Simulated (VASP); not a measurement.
# C62N (a cell with a defect) in VASP: single point with PBEsol

Aim: the single point of C62N (a cell with a defect) with PBEsol.

Program: VASP 6.6.1. These are calculated values, not measurements. Logs are shortened: lines on timing, memory, paths and dates and some standing lists are left out, and cuts for length are marked.

## 1. The cell of the first run

The cell holds a defect, 63 atoms: a = 7.140 Å, b = 7.140 Å, c = 7.140 Å, α = 90.00°, β = 90.00°, γ = 90.00°.

## 2. Single point, PBEsol

INCAR reads:

```
SYSTEM = C62N
PREC     = Accurate       ! precision mode
ENCUT    = 520            ! plane-wave cutoff, eV
EDIFF    = 1E-6           ! SCF threshold, eV
ISMEAR   = -1             ! smearing method
SIGMA    = 0.02           ! smearing width, eV
LREAL    = Auto         
LASPH    = .TRUE.         ! aspherical terms in the spheres
NELM     = 80             ! most SCF steps
ALGO     = Normal         ! electronic algorithm
ISIF     = 2              ! what is computed and relaxed
LWAVE    = .FALSE.        ! write WAVECAR
LCHARG   = .TRUE.         ! write CHGCAR
GGA      = PS             ! functional
LELF     = .TRUE.         ! ELF
LVHAR    = .TRUE.       
NBANDS   = 164            ! bands
NELECT   = 252.0
```

KPOINTS reads:

```
regular mesh
0
G
  2 2 2
  0 0 0
```

POSCAR reads:

```
C62N
1.0
    7.1400000000      0.0000000000      0.0000000000
    0.0000000000      7.1400000000      0.0000000000
    0.0000000000      0.0000000000      7.1400000000
C N
62 1
Direct
    0.5000925770      0.0010581232      0.0006131653
    0.6240739496      0.1250210084      0.1252686275
    0.7486091036      0.2476218487     -0.0021257703
    0.8745337535      0.3738977591      0.1234030812
    0.7489907563     -0.0003841737      0.2507044818
    0.8733987395      0.1239056022      0.3751275910
    0.0034764706     -0.0019182073      0.0042428571
    0.1285802521      0.1256756303      0.1293934174
    0.2495018207      0.2502243697      0.0014190476
    0.3749389356      0.3756324930      0.1244556022
    0.4994914566      0.4964858543     -0.0036131653
    0.6270508403      0.6216008403      0.1215385154
    0.7521029412      0.7472504202      0.0013217087
    0.8778892157      0.8730637255      0.1245242297
    0.2582180672      0.0008169468      0.2594652661
    0.3819030812      0.1403431373      0.3868392157
    0.5015422969      0.2538824930      0.2507809524
    0.6255542017      0.3776359944      0.3736131653
    0.7519659664      0.5013243697      0.2479589636
    0.8773428571      0.6244680672      0.3741443978
    0.7538312325      0.2561593838      0.4871862745
    0.8709375350      0.3712428571      0.6245764706
    0.7643298319     -0.0156050420      0.7646205882
    0.8745289916      0.1237480392      0.8748492997
   -0.0002092437      0.4994745098      0.0001463585
    0.1256746499      0.6253521008      0.1256922969
    0.2512252101      0.7505932773      0.0024228291
    0.3774946779      0.8764991597      0.1279530812
    0.0004809524      0.2503626050      0.2492525210
    0.1230295518      0.3769446779      0.3740540616
    0.2504214286      0.5013644258      0.2502399160
    0.3761726891      0.6266726891      0.3757679272
    0.5014232493      0.7504973389      0.2508836134
    0.6407338936      0.8605858543      0.3610808123
   -0.0002922969      0.0012176471      0.5013763305
    0.1234044818      0.1257886555      0.6255514006
    0.2459770308      0.2560676471      0.5009492997
    0.3690242297      0.3791683473      0.6248869748
    0.4993449580      0.5017301120      0.5003210084
    0.6239302521      0.6254149860      0.6244927171
    0.7489582633      0.7511598039      0.5004907563
    0.8739466387      0.8761424370      0.6253140056
    0.2474616246     -0.0004126050      0.7523386555
    0.3711584034      0.1236354342      0.8751715686
    0.4847554622      0.2430217087      0.7388481793
    0.6243187675      0.3668887955      0.8663571429
    0.7479049020      0.4973418768      0.7476606443
    0.8741047619      0.6226079832      0.8741037815
    0.0025487395      0.7510635854      0.2517320728
    0.1278067227      0.8772642857      0.3781850140
   -0.0002145658      0.5008738095      0.4989495798
    0.1244098039      0.6255089636      0.6268495798
    0.2540389356      0.7543463585      0.5012511204
    0.3694288515      0.8717542017      0.6385511204
   -0.0015183473      0.2489962185      0.7500610644
    0.1237798319      0.3747500000      0.8756036415
    0.2482040616      0.5021288515      0.7517617647
    0.3747948179      0.6246722689      0.8765592437
    0.5012376751      0.7517064426      0.7507848739
    0.6255266106      0.8760903361      0.8752152661
    0.0006675070      0.7478291317      0.7516634454
    0.1238200280      0.8732001401      0.8778366947
    0.5344030812      0.0906487395      0.5635163866
```

Potentials or basis: VASP PAW PBE potentials, release 64 (C, N).

Run with:

```
> cat potpaw_PBE.64/C/POTCAR potpaw_PBE.64/N/POTCAR > POTCAR
> mpirun -np 1 vasp_std > vasp.out
```

OUTCAR:

```text
SYSTEM = C62N
   PREC = Accurate
   ENCUT = 520
   EDIFF = 1E-6
   ISMEAR = -1
   LREAL = Auto
   LASPH = .TRUE.
   NELM = 80
   ISIF = 2
   GGA = PS
   NELECT = 252.0

 ion  position               nearest neighbor table
   1  0.500  0.001  0.001-   2 1.54  28 1.54  60 1.55  44 1.55
   2  0.624  0.125  0.125-   1 1.54   3 1.54   5 1.55  17 1.55
   3  0.749  0.248  0.998-  24 1.54   2 1.54  46 1.55   4 1.56
   4  0.875  0.374  0.123-  25 1.54  19 1.54  29 1.55   3 1.56
   5  0.749  1.000  0.251-  34 1.48   6 1.54   2 1.55  14 1.57
   6  0.873  0.124  0.375-  21 1.50   5 1.54  35 1.55  29 1.56
[... 45 lines left out ...]
  52  0.124  0.626  0.627-  61 1.53  57 1.53  51 1.55  53 1.58
  53  0.254  0.754  0.501-  54 1.53  50 1.53  32 1.55  52 1.58
  54  0.369  0.872  0.639-  43 1.50  59 1.50  53 1.53
  55  0.998  0.249  0.750-  36 1.54  24 1.54  22 1.55  56 1.55
  56  0.124  0.375  0.876-  25 1.54  57 1.55   9 1.55  55 1.55
  57  0.248  0.502  0.752-  38 1.53  52 1.53  58 1.54  56 1.55
  58  0.375  0.625  0.877-  11 1.54  57 1.54  27 1.55  59 1.56
  59  0.501  0.752  0.751-  54 1.50  60 1.54  40 1.55  58 1.56
  60  0.626  0.876  0.875-  23 1.48  59 1.54   1 1.55  13 1.57
  61  0.001  0.748  0.752-  52 1.53  48 1.54  62 1.54  42 1.57
  62  0.124  0.873  0.878-   7 1.53  27 1.54  61 1.54  43 1.55
  63  0.534  0.091  0.564-  45 1.70  16 1.70

  LATTYP: Found a simple cubic cell.
 ALAT       =     7.1400000000

  Lattice vectors:

 A1 = (   7.1400000000,   0.0000000000,   0.0000000000)
 A2 = (   0.0000000000,   7.1400000000,   0.0000000000)
 A3 = (   0.0000000000,   0.0000000000,   7.1400000000)

Analysis of symmetry for initial positions (statically):
=====================================================================
 Subroutine PRICEL returns:
 Original cell was already a primitive cell.

 Routine SETGRP: Setting up the symmetry group for a
 simple cubic supercell.

 Subroutine GETGRP returns: Found  1 space group operations
 (whereof  1 operations were pure point group operations)
 out of a pool of 48 trial point group operations.

The static configuration has the point symmetry C_1 .

Analysis of symmetry for dynamics (positions and initial velocities):
=====================================================================
 Subroutine PRICEL returns:
 Original cell was already a primitive cell.

 Routine SETGRP: Setting up the symmetry group for a
 simple cubic supercell.

 Subroutine GETGRP returns: Found  1 space group operations
 (whereof  1 operations were pure point group operations)
 out of a pool of 48 trial point group operations.

The dynamic configuration has the point symmetry C_1 .

 Subroutine INISYM returns: Found  1 space group operations
 (whereof  1 operations are pure point group operations),
 and found     1 'primitive' translations

----------------------------------------------------------------------------------------

                                     Primitive cell

  volume of cell :     363.9943

  direct lattice vectors                    reciprocal lattice vectors
     7.140000000  0.000000000  0.000000000     0.140056022  0.000000000  0.000000000
     0.000000000  7.140000000  0.000000000     0.000000000  0.140056022  0.000000000
     0.000000000  0.000000000  7.140000000     0.000000000  0.000000000  0.140056022

  length of vectors
     7.140000000  7.140000000  7.140000000     0.140056022  0.140056022  0.140056022

  position of ions in fractional coordinates (direct lattice)
     0.500092577  0.001058123  0.000613165
     0.624073950  0.125021008  0.125268627
     0.748609104  0.247621849  0.997874230
     0.874533754  0.373897759  0.123403081
[... 138 lines left out ...]
     0.000000000  0.070028011  0.000000000     0.000000000  0.500000000  0.000000000
     0.000000000  0.000000000  0.070028011     0.000000000  0.000000000  0.500000000

  Length of vectors
     0.070028011  0.070028011  0.070028011

  Shift w.r.t. Gamma in fractional coordinates (k-lattice)
     0.000000000  0.000000000  0.000000000

 Subroutine IBZKPT returns following result:
 ===========================================

 Found      8 irreducible k-points:

 Following reciprocal coordinates:
            Coordinates               Weight
  0.000000  0.000000  0.000000      1.000000
  0.500000  0.000000  0.000000      1.000000
  0.000000  0.500000  0.000000      1.000000
  0.000000  0.000000  0.500000      1.000000
  0.500000  0.500000  0.000000      1.000000
  0.000000  0.500000  0.500000      1.000000
  0.500000  0.000000  0.500000      1.000000
  0.500000  0.500000  0.500000      1.000000
   k-points           NKPTS =      8   k-points in BZ     NKDIM =      8   number of bands    NBANDS=    164
   number of dos      NEDOS =    301   number of ions     NIONS =     63
   total plane-waves  NPLWV = 157464
   dimension x,y,z NGX =    54 NGY =   54 NGZ =   54
   dimension x,y,z NGXF=   108 NGYF=  108 NGZF=  108
   ions per type =              62   1
   NGX,Y,Z   is equivalent  to a cutoff of  12.57, 12.57, 12.57 a.u.
   NGXF,Y,Z  is equivalent  to a cutoff of  25.15, 25.15, 25.15 a.u.
 SYSTEM =  C62N
   PREC   = accura    normal or accurate (medium, high low for compatibility)
   ISTART =      0    job   : 0-new  1-cont  2-samecut
   ICHARG =      2    charge: 1-file 2-atom 10-const
   ISPIN  =      1    spin polarized calculation?
   LNONCOLLINEAR =      F non collinear calculations
   LSORBIT =      F    spin-orbit coupling
   LASPH  =      T    aspherical Exc in radial PAW
   ENCUT  =  520.0 eV  38.22 Ry    6.18 a.u.  13.28 13.28 13.28*2*pi/ulx,y,z
   NELM   =     80;   NELMIN=  2; NELMDL= -5     # of ELM steps
   EDIFF  = 0.1E-05   stopping-criterion for ELM
   LREAL  =      T    real-space projection
   EDIFFG = 0.1E-04   stopping-criterion for IOM
   NSW    =      0    number of steps for IOM
   IBRION =     -1    ionic relax: 0-MD 1-quasi-New 2-CG
   NFREE  =      0    steps in history (QN), initial steepest desc. (CG)
   ISIF   =      2    stress and relaxation
   ISYM   =      2    0-nonsym 1-usesym 2-fastsym
   POTIM  = 0.5000    time-step for ionic-motion
   TEBEG  =    0.0;   TEEND  =   0.0 temperature during run
   PSTRESS=    0.0 pullay stress
   NELECT =     252.0000    total number of electrons
   NUPDOWN=      -1.0000    fix difference up-down
   EMIN   =  10.00;   EMAX   =-10.00  energy-range for DOS
   EFERMI =   0.00;   METHOD = LEGACY
   ISMEAR =    -1;   SIGMA  =   0.02  broadening in eV -4-tet -1-fermi 0-gaus
   EFERMI_NEDOS =   21; number of points for ismear=-14 and -15
   IALGO  =     38    algorithm
   IMIX   =      4    mixing-type and parameters
     AMIX     =   0.40;   BMIX     =  1.00
     AMIX_MAG =   1.60;   BMIX_MAG =  1.00
  volume/ion in A,a.u.               =       5.78        38.99
  Fermi-wavevector in a.u.,A,eV,Ry     =   1.448250  2.736795 28.537232  2.097427
  Thomas-Fermi vector in A             =   2.566112
   LORBIT       =      0    0 simple, 1 ext, 2 COOP (PROOUT), +10 PAW based schemes
   GGA     = PS    functional components
   LHFCALC =     F    Hartree Fock is set to
   AEXX    =    0.0000 exact exchange contribution
   IVDW    =     0    specifies the selected vdW correction
   LEPSILON=     F    determine dielectric tensor
   LRPA    =     F    only Hartree local field effects (RPA)
 non-spin polarized calculation
  energy-cutoff  :      520.00
  volume of cell :      363.99
 maximum number of plane-waves:      9808
 NGX is ok and might be reduce to    54

 number of electron     251.9999997 magnetization

 Free energy of the ion-electron system (eV)
  ---------------------------------------------------
  ext. energy  EPLUGINS =         0.00000000
  ---------------------------------------------------
  free energy    TOTEN  =      -605.31919272 eV

  energy without entropy =     -605.30102640  energy(sigma->0) =     -605.31010956

 E-fermi :  10.2561     XC(G=0): -13.3265

 val. band max:       10.2556855246   @ k =   0.0000   0.0000   0.5000
 cond. band min:      10.3885091781   @ k =   0.0000   0.0000   0.0000
 fundamental gap:      0.1328236534
 Fermi energy:        10.2560711489

 k-point     1 :       0.0000    0.0000    0.0000
  band No.  band energies     occupation
      1     -12.0051      2.00000
      2      -9.9855      2.00000
      3      -9.8803      2.00000
      4      -9.7364      2.00000
      5      -9.7346      2.00000
      6      -9.5698      2.00000
[... 1117 lines left out ...]
    137      15.3300      0.00000
    138      15.3540      0.00000
 [bands above 138 left out]

------------------------ aborting loop because EDIFF is reached ----------------------------------------

  FORCE on cell =-STRESS in cart. coord.  units (eV):
  Direction    XX          YY          ZZ          XY          YZ          ZX
  --------------------------------------------------------------------------------------
  -------------------------------------------------------------------------------------
  Total      -23.5641070    -23.5400415    -28.6993222    -10.5143457     -9.1219440     -9.1975836
  in kB     -103.7210566   -103.6151288   -126.3244999    -46.2805165    -40.1516454    -40.4845848
  external PRESSURE =    -111.2202284 kB  Pullay stress =       0.0000000 kB

 VOLUME and BASIS-vectors are now :
 -----------------------------------------------------------------------------
  energy-cutoff  :      520.00
  volume of cell :      363.99
      direct lattice vectors                 reciprocal lattice vectors
     7.140000000  0.000000000  0.000000000     0.140056022  0.000000000  0.000000000
     0.000000000  7.140000000  0.000000000     0.000000000  0.140056022  0.000000000
     0.000000000  0.000000000  7.140000000     0.000000000  0.000000000  0.140056022

 POSITION                                       TOTAL-FORCE (eV/Angst)
 -----------------------------------------------------------------------------------
      3.57066      0.00755      0.00438         0.000193     -0.008623     -0.008393
      4.45589      0.89265      0.89442         0.000899     -0.002901     -0.000033
      5.34507      1.76802      7.12482        -0.000769      0.003710      0.001382
      6.24417      2.66963      0.88110         0.003019      0.002675     -0.001023
      5.34779      7.13726      1.79003         0.003202      0.015555     -0.009915
      6.23607      0.88469      2.67841         0.018039     -0.003213     -0.004580
[... 55 lines left out ...]
      0.88407      6.23465      6.26775        -0.005234      0.002193      0.002214
      3.81564      0.64723      4.02351         0.015463     -0.015594     -0.009315
 -----------------------------------------------------------------------------------
    total drift:                                0.063342     -0.055796      0.003184

  FREE ENERGIE OF THE ION-ELECTRON SYSTEM (eV)
  ---------------------------------------------------
  free  energy   TOTEN  =      -605.3191927239 eV

  energy  without entropy=     -605.3010263952  energy(sigma->0) =     -605.31010956
```

It took 19 min on 1 thread of Intel Xeon Platinum 8375C at 2.90GHz (Ice Lake), shared host; peak memory 0.57 GiB.

What came out:

```yaml
Free_energy: -605.3192 eV
Largest_force: 0.056 eV/Å
```

Forces in eV/Å, atoms in the order of the input:
```
C    0.000 -0.009 -0.008
C    0.001 -0.003  0.000
C   -0.001  0.004  0.001
C    0.003  0.003 -0.001
C    0.003  0.016 -0.010
C    0.018 -0.003 -0.005
C    0.002  0.013 -0.003
C    0.004 -0.012  0.004
C   -0.005  0.003 -0.005
C    0.003  0.003 -0.001
C    0.002 -0.006 -0.007
C   -0.018  0.006  0.005
C   -0.004  0.008  0.000
C   -0.006  0.005  0.000
C    0.015  0.009  0.002
C    0.018 -0.031  0.004
C    0.000 -0.003 -0.013
C   -0.006  0.022  0.002
C    0.000  0.004  0.003
C   -0.005  0.001  0.007
C   -0.027 -0.042  0.025
C    0.012  0.006 -0.003
C   -0.014  0.030 -0.018
C    0.018  0.012  0.017
C    0.003  0.015  0.003
C   -0.008  0.001 -0.005
C    0.009  0.007  0.005
C   -0.001  0.003 -0.005
C   -0.011 -0.001  0.002
C   -0.006  0.008  0.006
C    0.004 -0.002  0.003
C   -0.006 -0.006 -0.001
C   -0.017 -0.009 -0.002
C   -0.014  0.023  0.019
C   -0.002 -0.004 -0.009
C    0.008 -0.006 -0.006
C   -0.017 -0.003  0.003
C    0.000  0.014 -0.010
C    0.000 -0.018  0.001
C    0.001 -0.003 -0.005
C    0.006 -0.005  0.013
C    0.012 -0.010 -0.019
C   -0.008  0.007 -0.006
C    0.004 -0.003  0.014
C    0.035 -0.005  0.001
C   -0.009 -0.016 -0.011
C    0.000  0.003  0.002
C   -0.001 -0.009  0.000
C    0.008  0.007  0.009
C   -0.010 -0.005 -0.003
C   -0.005 -0.012  0.021
C    0.005 -0.004 -0.015
C   -0.002 -0.005  0.000
C    0.009  0.011 -0.016
C   -0.003  0.001  0.003
C    0.002  0.007  0.002
C   -0.004  0.005  0.007
C    0.008 -0.003 -0.006
C    0.010 -0.003  0.005
C   -0.022 -0.007  0.013
C   -0.005  0.005 -0.001
C   -0.005  0.002  0.002
N    0.015 -0.016 -0.009
```

Caveat: the k points lie up to 0.44 Å⁻¹ apart; the cell carries a net charge on a neutralising background, which shifts energy and pressure; the cell is charged against a uniform background, so pressure and absolute levels hang on convention; the PAW data sets were made with another functional, which shifts forces and pressure a little.
